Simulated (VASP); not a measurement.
# ZnRe (Pmma) in VASP: single point with PBE

Aim: the single point of ZnRe with PBE.

Program: VASP 6.6.1. These are calculated values, not measurements. Logs are shortened: lines on timing, memory, paths and dates and some standing lists are left out, and cuts for length are marked.

## 1. The cell of the first run

The structure is orthorhombic, space group Pmma (No. 51). The conventional cell has a = 4.486 Å, b = 2.652 Å, c = 4.890 Å, α = 90.00°, β = 90.00°, γ = 90.00°. Zn (site symmetry mm2) has 4 Zn at 2.61 to 2.65 Å and 8 Re at 2.77 to 2.83 Å within 3.4 Å. Within 3.4 Å of Re (site symmetry mm2) lie 4 Re at 2.60 to 2.65 Å and 8 Zn at 2.77 to 2.83 Å.

## 2. Single point, PBE

Contents of INCAR:

```
  ALGO = Normal
  EDIFF = 1E-6
  ENCUT = 560
  GGA = PE
  GGA_COMPAT = False
  ISIF = 2
  ISMEAR = 0
  LASPH = True
  LCHARG = True
  LELF = True
  LREAL = False
  LVHAR = True
  LWAVE = False
  NBANDS = 35
  NELM = 120
  PREC = Accurate
  SIGMA = 0.1
```

Contents of KPOINTS:

```
k-points
0
Gamma
  4 6 4
```

Contents of POSCAR:

```
ZnRe
1.0
    4.4861512262      0.0000000000      0.0000000000
    0.0000000000      2.6517965566      0.0000000000
    0.0000000000      0.0000000000      4.8899060920
Zn Re
2 2
Direct
    0.7500000000      0.0000000000      0.6374137349
    0.2500000000      0.0000000000      0.3625862651
    0.7500000000      0.5000000000      0.1345010120
    0.2500000000      0.5000000000      0.8654989880
```

Potentials or basis: VASP PAW PBE potentials, release 64 (Zn, Re_sv_GW).

On the command line:

```console
> cat potpaw_PBE.64/Zn/POTCAR potpaw_PBE.64/Re_sv_GW/POTCAR > POTCAR
> mpirun -np 1 vasp_std > vasp.out
```

OUTCAR:

```text
EDIFF = 1E-6
   ENCUT = 560
   GGA = PE
   ISIF = 2
   ISMEAR = 0
   LASPH = True
   LREAL = False
   NELM = 120
   PREC = Accurate

 ion  position               nearest neighbor table
   1  0.750  0.000  0.637-   2 2.61   2 2.61   3 2.77   3 2.77   3 2.79   3 2.79   4 2.83   4 2.83
                             4 2.83   4 2.83
   2  0.250  0.000  0.363-   1 2.61   1 2.61   4 2.77   4 2.77   4 2.79   4 2.79   3 2.83   3 2.83
                             3 2.83   3 2.83
   3  0.750  0.500  0.135-   4 2.60   4 2.60   1 2.77   1 2.77   1 2.79   1 2.79   2 2.83   2 2.83
                             2 2.83   2 2.83
   4  0.250  0.500  0.865-   3 2.60   3 2.60   2 2.77   2 2.77   2 2.79   2 2.79   1 2.83   1 2.83
                             1 2.83   1 2.83

  LATTYP: Found a simple orthorhombic cell.
 ALAT       =     2.6517965566
 B/A-ratio  =     1.6917403468
 C/A-ratio  =     1.8439974514

  Lattice vectors:

 A1 = (   0.0000000000,  -2.6517965566,   0.0000000000)
 A2 = (   4.4861512262,   0.0000000000,   0.0000000000)
 A3 = (   0.0000000000,   0.0000000000,   4.8899060920)

Analysis of symmetry for initial positions (statically):
=====================================================================
 Subroutine PRICEL returns:
 Original cell was already a primitive cell.

 Routine SETGRP: Setting up the symmetry group for a
 simple orthorhombic supercell.

 Subroutine GETGRP returns: Found  8 space group operations
 (whereof  4 operations were pure point group operations)
 out of a pool of  8 trial point group operations.

The static configuration has the point symmetry C_2h.
 The point group associated with its full space group is D_2h.

Analysis of symmetry for dynamics (positions and initial velocities):
=====================================================================
 Subroutine PRICEL returns:
 Original cell was already a primitive cell.

 Routine SETGRP: Setting up the symmetry group for a
 simple orthorhombic supercell.

 Subroutine GETGRP returns: Found  8 space group operations
 (whereof  4 operations were pure point group operations)
 out of a pool of  8 trial point group operations.

The dynamic configuration has the point symmetry C_2h.
 The point group associated with its full space group is D_2h.

 Subroutine INISYM returns: Found  8 space group operations
 (whereof  4 operations are pure point group operations),
 and found     1 'primitive' translations

[... 96 lines left out ...]
   ENCUT  =  560.0 eV  41.16 Ry    6.42 a.u.   8.66  5.12  9.44*2*pi/ulx,y,z
   NELM   =    120;   NELMIN=  2; NELMDL= -5     # of ELM steps
   EDIFF  = 0.1E-05   stopping-criterion for ELM
   LREAL  =      F    real-space projection
   EDIFFG = 0.1E-04   stopping-criterion for IOM
   NSW    =      0    number of steps for IOM
   IBRION =     -1    ionic relax: 0-MD 1-quasi-New 2-CG
   NFREE  =      0    steps in history (QN), initial steepest desc. (CG)
   ISIF   =      2    stress and relaxation
   ISYM   =      2    0-nonsym 1-usesym 2-fastsym
   POTIM  = 0.5000    time-step for ionic-motion
   TEBEG  =    0.0;   TEEND  =   0.0 temperature during run
   PSTRESS=    0.0 pullay stress
   NELECT =      54.0000    total number of electrons
   NUPDOWN=      -1.0000    fix difference up-down
   EMIN   =  10.00;   EMAX   =-10.00  energy-range for DOS
   EFERMI =   0.00;   METHOD = LEGACY
   ISMEAR =     0;   SIGMA  =   0.10  broadening in eV -4-tet -1-fermi 0-gaus
   EFERMI_NEDOS =   21; number of points for ismear=-14 and -15
   IALGO  =     38    algorithm
   IMIX   =      4    mixing-type and parameters
     AMIX     =   0.40;   BMIX     =  1.00
     AMIX_MAG =   1.60;   BMIX_MAG =  1.00
  volume/ion in A,a.u.               =      14.54        98.14
  Fermi-wavevector in a.u.,A,eV,Ry     =   1.596986  3.017867 34.699828  2.550365
  Thomas-Fermi vector in A             =   2.694663
   LORBIT       =      0    0 simple, 1 ext, 2 COOP (PROOUT), +10 PAW based schemes
   GGA     = PE    functional components
   LHFCALC =     F    Hartree Fock is set to
   AEXX    =    0.0000 exact exchange contribution
   IVDW    =     0    specifies the selected vdW correction
   LEPSILON=     F    determine dielectric tensor
   LRPA    =     F    only Hartree local field effects (RPA)
 non-spin polarized calculation
 Gauss-broadening in eV      SIGMA  =   0.10
  energy-cutoff  :      560.00
  volume of cell :       58.17
 maximum number of plane-waves:      1774
 NGX is ok and might be reduce to    36

 number of electron      54.0000034 magnetization

 Free energy of the ion-electron system (eV)
  ---------------------------------------------------
  ext. energy  EPLUGINS =         0.00000000
  ---------------------------------------------------
  free energy    TOTEN  =       -29.21398864 eV

  energy without entropy =      -29.19712805  energy(sigma->0) =      -29.20555834

 E-fermi :   8.6352     XC(G=0): -13.0897

 val. band max:        8.6210016658   @ k =   0.2500   0.0000   0.5000
 cond. band min:       8.6460778539   @ k =   0.0000   0.1667   0.5000
 fundamental gap:      0.0250761881
 Fermi energy:         8.6352196551

 k-point     1 :       0.0000    0.0000    0.0000
  band No.  band energies     occupation
      1     -71.8170      2.00000
      2     -71.7388      2.00000
      3     -34.0258      2.00000
      4     -33.6958      2.00000
      5     -33.5082      2.00000
      6     -33.2546      2.00000
[... 901 lines left out ...]
     34      13.5694      0.00000
     35      16.0440      0.00000

 [... further k-points ...]

------------------------ aborting loop because EDIFF is reached ----------------------------------------

  FORCE on cell =-STRESS in cart. coord.  units (eV):
  Direction    XX          YY          ZZ          XY          YZ          ZX
  --------------------------------------------------------------------------------------
  -------------------------------------------------------------------------------------
  Total       -0.3166901     -0.3603713     -0.2245697      0.0000000      0.0000000      0.0000000
  in kB       -8.7222880     -9.9253567     -6.1851058      0.0000000      0.0000000      0.0000000
  external PRESSURE =      -8.2775835 kB  Pullay stress =       0.0000000 kB

 VOLUME and BASIS-vectors are now :
 -----------------------------------------------------------------------------
  energy-cutoff  :      560.00
  volume of cell :       58.17
      direct lattice vectors                 reciprocal lattice vectors
     4.486151226  0.000000000  0.000000000     0.222908223  0.000000000  0.000000000
     0.000000000  2.651796557  0.000000000     0.000000000  0.377102835  0.000000000
     0.000000000  0.000000000  4.889906092     0.000000000  0.000000000  0.204502905

 POSITION                                       TOTAL-FORCE (eV/Angst)
 -----------------------------------------------------------------------------------
      3.36461      0.00000      3.11689        -0.000000     -0.000000     -0.006466
      1.12154      0.00000      1.77301         0.000000     -0.000000      0.006466
      3.36461      1.32590      0.65770        -0.000000     -0.000000      0.150461
      1.12154      1.32590      4.23221        -0.000000      0.000000     -0.150461
 -----------------------------------------------------------------------------------
    total drift:                                0.000000      0.000000     -0.000000

  FREE ENERGIE OF THE ION-ELECTRON SYSTEM (eV)
  ---------------------------------------------------
  free  energy   TOTEN  =       -29.2139886364 eV

  energy  without entropy=      -29.1971280469  energy(sigma->0) =      -29.20555834
```

It took 1.7 min on 1 thread of Intel Xeon Platinum 8259CL at 2.50GHz (Skylake/Cascade Lake), shared host; peak memory 0.22 GiB.

Results:

```
Free energy            : -29.2140 eV
Pressure               : -0.8 GPa
Largest force          : 0.150 eV/Å
Band gap on the k mesh : zero (bands 27 and 28 overlap by 2.37 eV)
```

Forces in eV/Å, atoms in the order of the input:
```
Zn   0.000  0.000 -0.006
Zn   0.000  0.000  0.006
Re   0.000  0.000  0.150
Re   0.000  0.000 -0.150
```

Stress tensor (GPa, compression positive):
```
-0.87  0.00  0.00
 0.00 -0.99  0.00
 0.00  0.00 -0.62
```

Levels at points of the mesh, in eV from the Fermi level:
```tsv
k point	band 23	band 24	band 25	band 26	band 27	band 28	band 29	band 30	band 31	band 32
(0.00, 0.00, 0.00)	-3.67	-3.50	-1.72	-1.07	0.10	0.24	0.99	1.48	2.21	2.48
(0.50, 0.00, 0.00)	-3.86	-3.86	-1.43	-1.43	0.38	0.38	0.68	0.68	2.03	2.03
(0.00, 0.50, 0.00)	-3.51	-3.46	-2.04	-1.29	-0.69	0.48	2.98	3.80	4.29	5.24
(0.50, 0.50, 0.00)	-3.76	-3.76	-2.72	-2.72	1.57	1.57	1.58	1.58	5.30	5.30
(0.00, 0.00, 0.50)	-3.92	-3.81	-2.94	-1.03	0.09	0.91	1.08	1.56	1.75	2.47
(0.50, 0.00, 0.50)	-3.75	-3.75	-3.01	-3.01	0.17	0.17	1.61	1.61	2.09	2.09
(0.00, 0.50, 0.50)	-3.53	-2.18	-1.88	-1.50	-0.65	0.06	0.82	1.95	3.69	5.08
(0.50, 0.50, 0.50)	-2.70	-2.70	-1.14	-1.14	-0.46	-0.46	1.24	1.24	3.14	3.14
```

Caveat: the k points lie up to 0.39 Å⁻¹ apart, too coarse for converged energies and pressures of a metal; spin-orbit coupling is left out, which moves the levels of the heavy elements.

The gap in the log of VASP goes by the Fermi energy; the results here count the filled bands.